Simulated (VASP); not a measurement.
# CsPbCl3: single point with PBEsol

The system is CsPbCl3.

```
Pb Cs Cl
1.0
     5.48894    0.00000    0.00000
     0.00000    5.48894    0.00000
     0.00000    0.00000    5.48894
Pb Cs Cl
1 1 3
Cartesian
  2.7445 2.7445 2.7445
  0.0000 0.0000 0.0000
  2.7445 0.0000 2.7445
  0.0000 2.7445 2.7445
  2.7445 2.7445 0.0000
```

```json
{
 "Program": "VASP 6.6.1",
 "Task": "single point",
 "Functional": "PBEsol",
 "Potentials or basis": "VASP PAW PBE potentials, release 64 (Pb_d, Cs_sv, Cl)",
 "Cutoff": "520 eV",
 "k mesh": "5 × 5 × 5",
 "Occupations": "fermi-dirac, width 0.05 eV",
 "Spin": "no spin polarisation"
}
```

The pressure is 2.0 GPa and the band gap on the k mesh is 2.71 eV.

Levels at points of the mesh, in eV from the valence-band top:
```
           k point  band 18  band 19  band 20  band 21  band 22  band 23  band 24  band 25  band 26  band 27
(0.00, 0.00, 0.00)    -2.44    -2.44    -2.30    -2.30    -2.30     3.58     4.43     4.43     5.37     5.37
```

Run time: 50 s on 1 thread of AMD EPYC 7R43 64-Core Processor (Zen 3) (shared host), peak memory 0.23 GiB.

Caveat: the PAW data sets were made with another functional, which shifts forces and pressure a little; spin-orbit coupling is left out, which moves the levels of the heavy elements; an odd mesh through Γ misses points on the zone boundary, where band edges can lie.
